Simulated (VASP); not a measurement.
Si2C3:

```
Si C
1.0
     4.57977    0.00000    0.00000
     0.00000    4.57977    0.00000
     0.00000    0.00000    3.80311
Si C
2 3
Direct
  0.00000 0.00000 0.00000
  0.50000 0.50000 0.50000
  0.50000 0.00000 0.50000
  0.00000 0.50000 0.50000
  0.50000 0.50000 0.00000
```

The cell was generated, and may not be a known phase.

* Program: VASP 6.6.1
* Task: relaxation of cell and atoms
* Functional: PBE
* Potentials or basis: VASP PAW PBE potentials, release 64 (Si, C)
* Cutoff: 600 eV
* k mesh: 4 × 4 × 4
* Occupations: gaussian, width 0.2 eV
* Spin: no spin polarisation

At the start: pressure -23.6 GPa; volume 15.95 Å³/atom.

Problem. How do energy, volume and symmetry change on relaxing?

Solution. Over 8 steps the energy falls by 676.0 meV/atom and the volume is 10.60 Å³/atom (-33.5 %); space group P4/mmm (No. 123, to 0.1 Å) before, Pm-3m (No. 221, to 0.1 Å).

The path:
```csv
step,energy change (eV),largest force (eV/Å),pressure (GPa),volume (Å³)
1,0.0000,0.0000,-23.64,79.77
2,-2.7158,0.0000,-1.39,55.55
3,-2.7300,0.0000,1.76,54.38
4,-3.2089,0.0000,14.76,48.96
5,-3.2625,0.0000,9.64,50.22
6,-3.3508,0.0000,-4.74,54.64
7,-3.3689,0.0000,-0.91,53.27
8,-3.3799,0.0000,-0.23,53.01
```

Final structure:
```
Si C
1.0
     3.76865    0.00000    0.00000
     0.00000    3.76865    0.00000
     0.00000    0.00000    3.73218
Si C
2 3
Direct
  0.00000 0.00000 0.00000
  0.50000 0.50000 0.50000
  0.50000 0.00000 0.50000
  0.00000 0.50000 0.50000
  0.50000 0.50000 0.00000
```

Caveat: the k points lie up to 0.42 Å⁻¹ apart in the final cell, too coarse for converged energies and pressures of a metal; the volume moved by over 15 % at a fixed basis, so the end points are rough.

Timing: the PBE cell relaxation behind this (5 atoms in its input) took 4.4 min (wall time) on one MPI rank of Intel Xeon 8481C. Command: `mpirun -np 1 vasp_std > vasp.out`. The host was shared, so the time is rough.
